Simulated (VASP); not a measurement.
# Sn in VASP: single point with PBE

Aim: the single point of Sn with PBE.

All numbers are computed with VASP 6.6.1; they aren't measurements. Logs are shortened: lines on timing, memory, paths and dates and some standing lists are left out, and cuts for length are marked.

### Step 1. The cell of the first run

The cell holds a sublattice, 3 atoms: a = 7.687 Å, b = 7.687 Å, c = 4.206 Å, α = 90.00°, β = 90.00°, γ = 120.00°.

### Step 2. Single point, PBE

The input, INCAR:

```
SYSTEM = Sn
PREC = Accurate ; ENCUT = 400
EDIFF = 1E-6 ; ISMEAR = 0
SIGMA = 0.1 ; LREAL = .False.
LASPH = .True. ; NELM = 120
ALGO = Normal ; ISIF = 2
LWAVE = .False. ; LCHARG = .True.
GGA = PE ; LELF = .True.
LVHAR = .True. ; NBANDS = 28
GGA_COMPAT = .False.
```

The input, KPOINTS:

```
regular mesh
0
Gamma
  6 6 8
  0 0 0
```

The input, POSCAR:

```
Sn
1.0
    7.6874239552      0.0000000000      0.0000000000
   -3.8437119776      6.6575044348      0.0000000000
    0.0000000000      0.0000000000      4.2061446200
Sn
3
Direct
    0.0000000000      0.2482687400      0.5000000000
    0.7517312600      0.7517312600      0.5000000000
    0.2482687400      0.0000000000      0.5000000000
```

Potentials or basis: VASP PAW PBE potentials, release 64 (Sn_d).

On the command line:

```console
$ cat potpaw_PBE.64/Sn_d/POTCAR > POTCAR
$ mpirun -np 1 vasp_std > vasp.out
```

OUTCAR:

```text
SYSTEM = Sn
   PREC = Accurate
   ENCUT = 400
   EDIFF = 1E-6
   ISMEAR = 0
   LREAL = .False.
   LASPH = .True.
   NELM = 120
   ISIF = 2
   GGA = PE

 ion  position               nearest neighbor table
   1  0.000  0.248  0.500-   2 3.31   3 3.31
   2  0.752  0.752  0.500-   1 3.31   3 3.31
   3  0.248  0.000  0.500-   1 3.31   2 3.31

  LATTYP: Found a hexagonal cell.
 ALAT       =     7.6874239552
 C/A-ratio  =     0.5471461760

  Lattice vectors:

 A1 = (   7.6874239552,   0.0000000000,   0.0000000000)
 A2 = (  -3.8437119776,   6.6575044348,   0.0000000000)
 A3 = (   0.0000000000,   0.0000000000,   4.2061446200)

Analysis of symmetry for initial positions (statically):
=====================================================================
 Subroutine PRICEL returns:
 Original cell was already a primitive cell.

 Routine SETGRP: Setting up the symmetry group for a
 hexagonal supercell.

 Subroutine GETGRP returns: Found 12 space group operations
 (whereof 12 operations were pure point group operations)
 out of a pool of 24 trial point group operations.

The static configuration has the point symmetry D_3h.

Analysis of symmetry for dynamics (positions and initial velocities):
=====================================================================
 Subroutine PRICEL returns:
 Original cell was already a primitive cell.

 Routine SETGRP: Setting up the symmetry group for a
 hexagonal supercell.

 Subroutine GETGRP returns: Found 12 space group operations
 (whereof 12 operations were pure point group operations)
 out of a pool of 24 trial point group operations.

The dynamic configuration has the point symmetry D_3h.

 Subroutine INISYM returns: Found 12 space group operations
 (whereof 12 operations are pure point group operations),
 and found     1 'primitive' translations

----------------------------------------------------------------------------------------

                                     Primitive cell

  volume of cell :     215.2665

  direct lattice vectors                    reciprocal lattice vectors
     7.687423955  0.000000000  0.000000000     0.130082588  0.075103217  0.000000000
    -3.843711978  6.657504435  0.000000000     0.000000000  0.150206434  0.000000000
[... 75 lines left out ...]
   NGX,Y,Z   is equivalent  to a cutoff of  10.81, 10.81, 11.07 a.u.
   NGXF,Y,Z  is equivalent  to a cutoff of  21.63, 21.63, 22.13 a.u.
 SYSTEM =  Sn
   PREC   = accura    normal or accurate (medium, high low for compatibility)
   ISTART =      0    job   : 0-new  1-cont  2-samecut
   ICHARG =      2    charge: 1-file 2-atom 10-const
   ISPIN  =      1    spin polarized calculation?
   LNONCOLLINEAR =      F non collinear calculations
   LSORBIT =      F    spin-orbit coupling
   LASPH  =      T    aspherical Exc in radial PAW
   ENCUT  =  400.0 eV  29.40 Ry    5.42 a.u.  12.54 12.54  6.86*2*pi/ulx,y,z
   NELM   =    120;   NELMIN=  2; NELMDL= -5     # of ELM steps
   EDIFF  = 0.1E-05   stopping-criterion for ELM
   LREAL  =      F    real-space projection
   EDIFFG = 0.1E-04   stopping-criterion for IOM
   NSW    =      0    number of steps for IOM
   IBRION =     -1    ionic relax: 0-MD 1-quasi-New 2-CG
   NFREE  =      0    steps in history (QN), initial steepest desc. (CG)
   ISIF   =      2    stress and relaxation
   ISYM   =      2    0-nonsym 1-usesym 2-fastsym
   POTIM  = 0.5000    time-step for ionic-motion
   TEBEG  =    0.0;   TEEND  =   0.0 temperature during run
   PSTRESS=    0.0 pullay stress
   NELECT =      42.0000    total number of electrons
   NUPDOWN=      -1.0000    fix difference up-down
   EMIN   =  10.00;   EMAX   =-10.00  energy-range for DOS
   EFERMI =   0.00;   METHOD = LEGACY
   ISMEAR =     0;   SIGMA  =   0.10  broadening in eV -4-tet -1-fermi 0-gaus
   EFERMI_NEDOS =   21; number of points for ismear=-14 and -15
   IALGO  =     38    algorithm
   IMIX   =      4    mixing-type and parameters
     AMIX     =   0.40;   BMIX     =  1.00
     AMIX_MAG =   1.60;   BMIX_MAG =  1.00
  volume/ion in A,a.u.               =      71.76       484.23
  Fermi-wavevector in a.u.,A,eV,Ry     =   0.949509  1.794312 12.266569  0.901567
  Thomas-Fermi vector in A             =   2.077799
   LORBIT       =      0    0 simple, 1 ext, 2 COOP (PROOUT), +10 PAW based schemes
   GGA     = PE    functional components
   LHFCALC =     F    Hartree Fock is set to
   AEXX    =    0.0000 exact exchange contribution
   IVDW    =     0    specifies the selected vdW correction
   LEPSILON=     F    determine dielectric tensor
   LRPA    =     F    only Hartree local field effects (RPA)
 non-spin polarized calculation
 Gauss-broadening in eV      SIGMA  =   0.10
  energy-cutoff  :      400.00
  volume of cell :      215.27
 maximum number of plane-waves:      3962
   NGX = 25   NGY = 25   NGZ = 13

 number of electron      42.0000014 magnetization

 Free energy of the ion-electron system (eV)
  ---------------------------------------------------
  ext. energy  EPLUGINS =         0.00000000
  ---------------------------------------------------
  free energy    TOTEN  =        -7.69548505 eV

  energy without entropy =       -7.66104926  energy(sigma->0) =       -7.67826715

 E-fermi :   0.3415     XC(G=0):  -6.1711

 val. band max:        0.3412306982   @ k =   0.3333   0.1667   0.3750
 cond. band min:       0.3439415120   @ k =   0.1667   0.1667   0.5000
 fundamental gap:      0.0027108137
 Fermi energy:         0.3414527434

 k-point     1 :       0.0000    0.0000    0.0000
  band No.  band energies     occupation
      1     -21.1101      2.00000
      2     -21.0899      2.00000
      3     -21.0899      2.00000
      4     -21.0800      2.00000
      5     -21.0800      2.00000
      6     -21.0663      2.00000
[... 733 lines left out ...]
     27       3.9073      0.00000
     28       4.9091      0.00000

 [... further k-points ...]
[... 5 lines left out ...]
  --------------------------------------------------------------------------------------
  -------------------------------------------------------------------------------------
  Total       -4.8410970     -4.8410970     -4.4957582     -0.0000000      0.0000000     -0.0000000
  in kB      -36.0311290    -36.0311290    -33.4608545     -0.0000000      0.0000000     -0.0000000
  external PRESSURE =     -35.1743708 kB  Pullay stress =       0.0000000 kB

 VOLUME and BASIS-vectors are now :
 -----------------------------------------------------------------------------
  energy-cutoff  :      400.00
  volume of cell :      215.27
      direct lattice vectors                 reciprocal lattice vectors
     7.687423955  0.000000000  0.000000000     0.130082588  0.075103217  0.000000000
    -3.843711978  6.657504435  0.000000000     0.000000000  0.150206434  0.000000000
     0.000000000  0.000000000  4.206144620     0.000000000  0.000000000  0.237747412

 POSITION                                       TOTAL-FORCE (eV/Angst)
 -----------------------------------------------------------------------------------
     -0.95427      1.65285      2.10307         0.529546     -0.917201      0.000000
      2.88944      5.00465      2.10307         0.529546      0.917201     -0.000000
      1.90855      0.00000      2.10307        -1.059092      0.000000      0.000000
 -----------------------------------------------------------------------------------
    total drift:                                0.000000      0.000000      0.000000

  FREE ENERGIE OF THE ION-ELECTRON SYSTEM (eV)
  ---------------------------------------------------
  free  energy   TOTEN  =        -7.6954850466 eV

  energy  without entropy=       -7.6610492586  energy(sigma->0) =       -7.67826715
```

OSZICAR:

```text
N       E                     dE             d eps       ncg     rms          rms(c)
DAV:   1     0.320556737808E+03    0.32056E+03   -0.18615E+04  1984   0.138E+03
DAV:   2     0.275851531160E+02   -0.29297E+03   -0.28926E+03  2032   0.369E+02
DAV:   3    -0.635307485122E+01   -0.33938E+02   -0.33636E+02  2256   0.145E+02
DAV:   4    -0.774565500226E+01   -0.13926E+01   -0.13824E+01  2164   0.321E+01
DAV:   5    -0.779324906883E+01   -0.47594E-01   -0.47590E-01  2608   0.596E+00    0.169E+00
DAV:   6    -0.771571366629E+01    0.77535E-01   -0.77852E-02  2356   0.216E+00    0.953E-01
DAV:   7    -0.769325603319E+01    0.22458E-01   -0.12778E-01  2004   0.254E+00    0.211E-01
DAV:   8    -0.769556315259E+01   -0.23071E-02   -0.22768E-02  2056   0.122E+00    0.101E-01
DAV:   9    -0.769545033986E+01    0.11281E-03   -0.29474E-03  2332   0.382E-01    0.576E-02
DAV:  10    -0.769545873022E+01   -0.83904E-05   -0.59413E-04  2096   0.202E-01    0.117E-02
DAV:  11    -0.769548016457E+01   -0.21434E-04   -0.81838E-05  2288   0.641E-02    0.871E-03
DAV:  12    -0.769548170202E+01   -0.15375E-05   -0.10591E-05  2136   0.286E-02    0.308E-03
DAV:  13    -0.769548435520E+01   -0.26532E-05   -0.38946E-06  1716   0.104E-02    0.158E-03
DAV:  14    -0.769548504656E+01   -0.69136E-06   -0.78532E-07  1552   0.520E-03
   1 F= -.76954850E+01 E0= -.76782672E+01  d E =-.344358E-01
```

stdout:

```text
POSCAR found type information on POSCAR Sn
 POSCAR found :  1 types and       3 ions
 scaLAPACK will be used
 LDA part: xc-table for (Slater+PW92), standard interpolation
 POSCAR, INCAR and KPOINTS ok, starting setup
 FFT: planning ... GRIDC
 FFT: planning ... GRID_SOFT
 FFT: planning ... GRID
 WAVECAR not read
 entering main loop
```

Wall time 2.3 min (1 thread of Intel Xeon Platinum 8488C (Sapphire Rapids), shared host); peak memory 0.29 GiB.

What came out:

- Free energy: -7.6955 eV
- Pressure: -3.5 GPa
- Largest force: 1.059 eV/Å
- Band gap on the k mesh: zero (band 21 reaches 0.44 eV, above the bottom of band 22 at 0.04 eV)

Forces in eV/Å, atoms in the order of the input:
```
Sn   0.530 -0.917  0.000
Sn   0.530  0.917  0.000
Sn  -1.059  0.000  0.000
```

Levels at points of the mesh, in eV from the Fermi level:
```csv
k point,band 18,band 19,band 20,band 21,band 22,band 23,band 24,band 25
"(0.00, 0.00, 0.00)",-5.83,-1.35,-0.60,-0.60,1.29,1.68,3.19,3.19
"(0.50, 0.00, 0.00)",-5.89,-1.18,-0.38,-0.04,1.63,1.79,2.52,2.72
"(0.00, 0.00, 0.50)",-5.25,-1.68,-0.68,0.08,0.08,0.09,0.09,2.12
"(0.50, 0.00, 0.50)",-5.30,-1.51,-0.50,-0.26,-0.01,0.23,0.57,2.52
```

Caveat: spin-orbit coupling is left out, which moves the levels of the heavy elements.
